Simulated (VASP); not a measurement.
# AlNi2 (P1) in VASP: single point with r2SCAN

Aim: the single point of AlNi2 with r2SCAN.

All numbers are computed with VASP 6.6.1; they aren't measurements. Logs are shortened: lines on timing, memory, paths and dates and some standing lists are left out, and cuts for length are marked.

## 1. The cell of the first run

The typed cell holds 6 atoms: a = 3.884 Å, b = 3.904 Å, c = 4.801 Å, α = 91.39°, β = 88.77°, γ = 119.73°.

## 2. Single point, r2SCAN

File POSCAR:

```
AlNi2
1.0
    3.8833997290      0.0035951518      0.0418942255
   -1.9385863717      3.3884637583     -0.0471705976
    0.0517010489     -0.0373684394      4.8005580549
Al Ni
2 4
Direct
    0.2941537104      0.6632884256      0.2007235568
    0.6449110229      0.3381219655      0.7998074840
    0.3446027989      0.6667203775      0.6613333698
    0.6806524236      0.3508336496      0.3190820269
    0.0036351624      0.0115259456      0.5067817283
   -0.0113019179     -0.0137502413      0.0178130097
```

File INCAR.step1:

```
PREC = Accurate ; ENCUT = 520
ISMEAR = 0 ; SIGMA = 0.1
LREAL = F ; LASPH = T
NELM = 100 ; NBANDS = 32
GGA = PE ; ALGO = Normal
EDIFF = 1E-4 ; LWAVE = T
LCHARG = F
```

File INCAR.step2:

```
PREC = Accurate ; ENCUT = 520
EDIFF = 1E-6 ; ISMEAR = 0
SIGMA = 0.1 ; LREAL = F
LASPH = T ; NELM = 100
ALGO = Normal ; ISIF = 2
LWAVE = F ; LCHARG = F
METAGGA = R2SCAN ; LMIXTAU = T
NBANDS = 32 ; ISTART = 1
```

File KPOINTS:

```
Automatic mesh
0
Gamma
  6 6 4
```

Potentials or basis: VASP PAW PBE potentials, release 64 (Al, Ni).

Started as:

```
$ cat potpaw_PBE.64/Al/POTCAR potpaw_PBE.64/Ni/POTCAR > POTCAR
$ cp INCAR.step1 INCAR
$ mpirun -np 1 vasp_std > vasp.out
$ cp INCAR.step2 INCAR
$ mpirun -np 1 vasp_std > vasp.out
```

OUTCAR:

```text
PREC = Accurate
   ENCUT = 520
   EDIFF = 1E-6
   ISMEAR = 0
   LREAL = F
   LASPH = T
   NELM = 100
   ISIF = 2
   METAGGA = R2SCAN
   ISTART = 1

 ion  position               nearest neighbor table
   1  0.294  0.663  0.201-   4 2.14   3 2.22   6 2.31   4 2.40   4 2.44   6 2.45   6 2.49   5 2.58
                             3 2.59   5 2.68   5 2.82   2 2.93   2 2.94   2 3.01
   2  0.645  0.338  0.800-   3 2.24   4 2.31   3 2.36   6 2.42   6 2.44   3 2.44   4 2.50   6 2.59
                             5 2.59   5 2.67   5 2.70   1 2.93   1 2.94   1 3.01
   3  0.345  0.667  0.661-   1 2.22   2 2.24   5 2.33   5 2.34   2 2.36   5 2.44   2 2.44   1 2.59
                             4 2.71   6 2.78   4 2.79   6 2.81   4 2.86   6 2.89
   4  0.681  0.351  0.319-   1 2.14   2 2.31   1 2.40   5 2.40   5 2.43   1 2.44   5 2.45   2 2.50
                             6 2.61   6 2.66   3 2.71   6 2.76   3 2.79   3 2.86
   5  0.004  0.012  0.507-   3 2.33   3 2.34   6 2.35   4 2.40   4 2.43   3 2.44   4 2.45   6 2.46
                             1 2.58   2 2.59   2 2.67   1 2.68   2 2.70   1 2.82
   6  0.989  0.986  0.018-   1 2.31   5 2.35   2 2.42   2 2.44   1 2.45   5 2.46   1 2.49   2 2.59
                             4 2.61   4 2.66   4 2.76   3 2.78   3 2.81   3 2.89

  LATTYP: Found a triclinic cell.
 ALAT       =     3.9100371462
 B/A-ratio  =     2.3439621663
 C/A-ratio  =     2.9858073912
 COS(alpha) =     0.0015254261
 COS(beta)  =     0.5028879697
 COS(gamma) =     0.8518179459

  Lattice vectors:

 A1 = (   1.9448133573,   3.3920589101,  -0.0052763721)
 A2 = (   3.9413277635,   6.7467493808,   4.7900053107)
 A3 = (   5.7248109885,   3.4703909407,  -9.5644982564)

Analysis of symmetry for initial positions (statically):
=====================================================================
 Subroutine PRICEL returns:
 Original cell was already a primitive cell.

 Routine SETGRP: Setting up the symmetry group for a
 triclinic supercell.

 Subroutine GETGRP returns: Found  1 space group operations
 (whereof  1 operations were pure point group operations)
 out of a pool of  2 trial point group operations.

The static configuration has the point symmetry C_1 .

Analysis of symmetry for dynamics (positions and initial velocities):
=====================================================================
 Subroutine PRICEL returns:
 Original cell was already a primitive cell.

 Routine SETGRP: Setting up the symmetry group for a
 triclinic supercell.

 Subroutine GETGRP returns: Found  1 space group operations
 (whereof  1 operations were pure point group operations)
 out of a pool of  2 trial point group operations.

The dynamic configuration has the point symmetry C_1 .

 Subroutine INISYM returns: Found  1 space group operations
 (whereof  1 operations are pure point group operations),
 and found     1 'primitive' translations

----------------------------------------------------------------------------------------

                                     Primitive cell

  volume of cell :      63.1917

  direct lattice vectors                    reciprocal lattice vectors
     3.883399729  0.003595152  0.041894225     0.257387564  0.147232304 -0.001625929
    -1.938586372  3.388463758 -0.047170598    -0.000297891  0.294980571  0.002299392
     0.051701049 -0.037368439  4.800558055    -0.002249135  0.001613610  0.208345898

  length of vectors
     3.883627365  3.904104100  4.800981883     0.296527154  0.294989684  0.208364286

  position of ions in fractional coordinates (direct lattice)
     0.294153710  0.663288426  0.200723557
     0.644911023  0.338121966  0.799807484
     0.344602799  0.666720377  0.661333370
     0.680652424  0.350833650  0.319082027
     0.003635162  0.011525946  0.506781728
     0.988698082  0.986249759  0.017813010

  ion indices of the primitive-cell ions
   primitive index   ion index
                 1           1
                 2           2
                 3           3
                 4           4
                 5           5
                 6           6

----------------------------------------------------------------------------------------

 KPOINTS: Automatic mesh

Automatic generation of k-mesh.
 Grid dimensions read from file:
 generate k-points for:    6    6    4

 Generating k-lattice:

  Cartesian coordinates                     Fractional coordinates (reciprocal lattice)
     0.042897927  0.024538717 -0.000270988     0.166666667 -0.000000000  0.000000000
    -0.000049649  0.049163429  0.000383232    -0.000000000  0.166666667  0.000000000
    -0.000562284  0.000403402  0.052086475     0.000000000  0.000000000  0.250000000

  Length of vectors
     0.049421192  0.049164947  0.052091072

  Shift w.r.t. Gamma in fractional coordinates (k-lattice)
     0.000000000  0.000000000  0.000000000

 Subroutine IBZKPT returns following result:
 ===========================================

 Found     76 irreducible k-points:

 Following reciprocal coordinates:
            Coordinates               Weight
  0.000000  0.000000  0.000000      1.000000
  0.166667  0.000000 -0.000000      2.000000
  0.333333  0.000000 -0.000000      2.000000
  0.500000 -0.000000  0.000000      1.000000
 -0.000000  0.166667  0.000000      2.000000
  0.166667  0.166667 -0.000000      2.000000
[... 16 lines left out ...]
  0.333333  0.000000  0.250000      2.000000
  0.500000  0.000000  0.250000      2.000000
 [... further k-points ...]
   k-points           NKPTS =     76   k-points in BZ     NKDIM =     76   number of bands    NBANDS=     32
   number of dos      NEDOS =    301   number of ions     NIONS =      6
   total plane-waves  NPLWV =  32400
   dimension x,y,z NGX =    30 NGY =   30 NGZ =   36
   dimension x,y,z NGXF=    60 NGYF=   60 NGZF=   72
   ions per type =               2   4
   NGX,Y,Z   is equivalent  to a cutoff of  12.84, 12.77, 12.47 a.u.
   NGXF,Y,Z  is equivalent  to a cutoff of  25.68, 25.55, 24.93 a.u.
 SYSTEM =  unknown system
   PREC   = accura    normal or accurate (medium, high low for compatibility)
   ISTART =      1    job   : 0-new  1-cont  2-samecut
   ICHARG =      0    charge: 1-file 2-atom 10-const
   ISPIN  =      1    spin polarized calculation?
   LNONCOLLINEAR =      F non collinear calculations
   LSORBIT =      F    spin-orbit coupling
   LASPH  =      T    aspherical Exc in radial PAW
   ENCUT  =  520.0 eV  38.22 Ry    6.18 a.u.   7.22  7.26  8.93*2*pi/ulx,y,z
   NELM   =    100;   NELMIN=  2; NELMDL=  0     # of ELM steps
   EDIFF  = 0.1E-05   stopping-criterion for ELM
   LREAL  =      F    real-space projection
   EDIFFG = 0.1E-04   stopping-criterion for IOM
   NSW    =      0    number of steps for IOM
   IBRION =     -1    ionic relax: 0-MD 1-quasi-New 2-CG
   NFREE  =      0    steps in history (QN), initial steepest desc. (CG)
   ISIF   =      2    stress and relaxation
   ISYM   =      2    0-nonsym 1-usesym 2-fastsym
   POTIM  = 0.5000    time-step for ionic-motion
   TEBEG  =    0.0;   TEEND  =   0.0 temperature during run
   PSTRESS=    0.0 pullay stress
   NELECT =      46.0000    total number of electrons
   NUPDOWN=      -1.0000    fix difference up-down
   EMIN   =  10.00;   EMAX   =-10.00  energy-range for DOS
   EFERMI =   0.00;   METHOD = LEGACY
   ISMEAR =     0;   SIGMA  =   0.10  broadening in eV -4-tet -1-fermi 0-gaus
   EFERMI_NEDOS =   21; number of points for ismear=-14 and -15
   IALGO  =     38    algorithm
   IMIX   =      4    mixing-type and parameters
     AMIX     =   0.40;   BMIX     =  1.00
     AMIX_MAG =   1.60;   BMIX_MAG =  1.00
  volume/ion in A,a.u.               =      10.53        71.07
  Fermi-wavevector in a.u.,A,eV,Ry     =   1.472677  2.782956 29.508004  2.168777
  Thomas-Fermi vector in A             =   2.587662
   LORBIT       =      0    0 simple, 1 ext, 2 COOP (PROOUT), +10 PAW based schemes
   METAGGA = R2SCAN    functional components
   LHFCALC =     F    Hartree Fock is set to
   AEXX    =    0.0000 exact exchange contribution
   IVDW    =     0    specifies the selected vdW correction
   LEPSILON=     F    determine dielectric tensor
   LRPA    =     F    only Hartree local field effects (RPA)
 non-spin polarized calculation
 Gauss-broadening in eV      SIGMA  =   0.10
  energy-cutoff  :      520.00
  volume of cell :       63.19
 maximum number of plane-waves:      1717
 NGX is ok and might be reduce to    30
   NGX = 15   NGY = 15   NGZ = 17

 number of electron      46.0000013 magnetization

 Free energy of the ion-electron system (eV)
  ---------------------------------------------------
  ext. energy  EPLUGINS =         0.00000000
  ---------------------------------------------------
  free energy    TOTEN  =       -63.61861713 eV

  energy without entropy =      -63.60120097  energy(sigma->0) =      -63.60990905

 E-fermi :  10.7957     XC(G=0): -13.9920

 val. band max:       10.7866950040   @ k =   0.1667   0.5000   0.0000
 cond. band min:      10.7984129741   @ k =   0.5000   0.0000   0.2500
 fundamental gap:      0.0117179701
 Fermi energy:        10.7957062679

 k-point     1 :       0.0000    0.0000    0.0000
  band No.  band energies     occupation
      1      -0.7623      2.00000
      2       4.9749      2.00000
      3       5.1277      2.00000
      4       6.3232      2.00000
      5       6.4018      2.00000
      6       7.0761      2.00000
[... 24 lines left out ...]
     31      18.6936      0.00000
     32      19.0828      0.00000

 k-point     2 :       0.1667    0.0000   -0.0000
  band No.  band energies     occupation
      1      -0.3668      2.00000
      2       4.9693      2.00000
      3       5.3566      2.00000
      4       6.3821      2.00000
      5       6.4846      2.00000
      6       6.7394      2.00000
[... 24 lines left out ...]
     31      18.5560      0.00000
     32      19.0859      0.00000

 k-point     3 :       0.3333    0.0000   -0.0000
  band No.  band energies     occupation
      1       0.7817      2.00000
      2       4.4187      2.00000
      3       5.4872      2.00000
      4       5.9673      2.00000
      5       6.4315      2.00000
      6       6.8386      2.00000
[... 24 lines left out ...]
     31      19.0867      0.00000
     32      19.8494      0.00000

 k-point     4 :       0.5000   -0.0000    0.0000
  band No.  band energies     occupation
      1       2.4167      2.00000
      2       2.6804      2.00000
      3       5.2263      2.00000
      4       6.2945      2.00000
      5       6.5451      2.00000
      6       7.0360      2.00000
[... 24 lines left out ...]
     31      19.0177      0.00000
     32      19.6757      0.00000

 k-point     5 :      -0.0000    0.1667    0.0000
  band No.  band energies     occupation
      1      -0.3711      2.00000
      2       4.9575      2.00000
      3       5.3603      2.00000
      4       6.3340      2.00000
      5       6.5326      2.00000
      6       6.7536      2.00000
[... 584 lines left out ...]
     31      18.0550      0.00000
     32      18.6139      0.00000

 k-point    22 :       0.1667    0.0000    0.2500
  band No.  band energies     occupation
      1       0.0546      2.00000
      2       3.2595      2.00000
      3       5.9493      2.00000
      4       6.4314      2.00000
      5       6.4924      2.00000
      6       6.7948      2.00000
[... 24 lines left out ...]
     31      18.7882      0.00000
     32      19.2013      0.00000

 k-point    23 :       0.3333    0.0000    0.2500
  band No.  band energies     occupation
      1       1.1724      2.00000
      2       4.0494      2.00000
      3       4.9513      2.00000
      4       5.8810      2.00000
      5       6.7422      2.00000
      6       6.8069      2.00000
[... 24 lines left out ...]
     31      19.9206      0.00000
     32      20.9282      0.00000

 k-point    24 :       0.5000    0.0000    0.2500
  band No.  band energies     occupation
      1       2.7675      2.00000
      2       3.0516      2.00000
      3       4.8991      2.00000
      4       5.5520      2.00000
      5       6.3766      2.00000
      6       7.0335      2.00000
[... 24 lines left out ...]
     31      20.5811      0.00000
     32      22.0210      0.00000

 [... further k-points ...]

------------------------ aborting loop because EDIFF is reached ----------------------------------------

  FORCE on cell =-STRESS in cart. coord.  units (eV):
  Direction    XX          YY          ZZ          XY          YZ          ZX
  --------------------------------------------------------------------------------------
  -------------------------------------------------------------------------------------
  Total        7.0234558      6.4710486      7.1022678      0.8816511     -0.3165142     -0.2558338
  in kB      178.0743980    164.0685334    180.0726174     22.3535955     -8.0249787     -6.4864710
  external PRESSURE =     174.0718496 kB  Pullay stress =       0.0000000 kB

 VOLUME and BASIS-vectors are now :
 -----------------------------------------------------------------------------
  energy-cutoff  :      520.00
  volume of cell :       63.19
      direct lattice vectors                 reciprocal lattice vectors
     3.883399729  0.003595152  0.041894225     0.257387564  0.147232304 -0.001625929
    -1.938586372  3.388463758 -0.047170598    -0.000297891  0.294980571  0.002299392
     0.051701049 -0.037368439  4.800558055    -0.002249135  0.001613610  0.208345898

 POSITION                                       TOTAL-FORCE (eV/Angst)
 -----------------------------------------------------------------------------------
     -0.13315      2.24109      0.94462         2.112659      0.644416     -1.541384
      1.89032      1.11815      3.85059         1.096596     -0.414552      0.975952
      0.07993      2.23568      3.15776        -1.030277      0.442854      1.495651
      1.97962      1.17931      1.54374        -1.597224     -0.943576     -0.298670
      0.01797      0.02013      2.43244         0.084063     -0.178145      0.210595
      1.92850      3.34476      0.08041        -0.665818      0.449001     -0.842144
 -----------------------------------------------------------------------------------
    total drift:                               -0.002298     -0.000027      0.004565

  FREE ENERGIE OF THE ION-ELECTRON SYSTEM (eV)
  ---------------------------------------------------
  free  energy   TOTEN  =       -63.6186171336 eV

  energy  without entropy=      -63.6012009672  energy(sigma->0) =      -63.60990905
```

It took 4.8 min on 1 thread of Intel Xeon 6975P-C (Granite Rapids), shared host; peak memory 0.26 GiB.

What came out:

* Free energy: -63.6186 eV
* Pressure: 17.4 GPa
* Largest force: 2.693 eV/Å
* Band gap on the k mesh: zero (bands 23 and 24 overlap by 4.52 eV)

Forces in eV/Å, atoms in the order of the input:
```
Al   2.113  0.644 -1.541
Al   1.097 -0.415  0.976
Ni  -1.030  0.443  1.496
Ni  -1.597 -0.944 -0.299
Ni   0.084 -0.178  0.211
Ni  -0.666  0.449 -0.842
```

Stress tensor (GPa, compression positive):
```
17.81  2.24 -0.65
 2.24 16.41 -0.80
-0.65 -0.80 18.01
```

Caveat: the cell stands under pressure; the PAW data sets were made with another functional, which shifts forces and pressure a little.
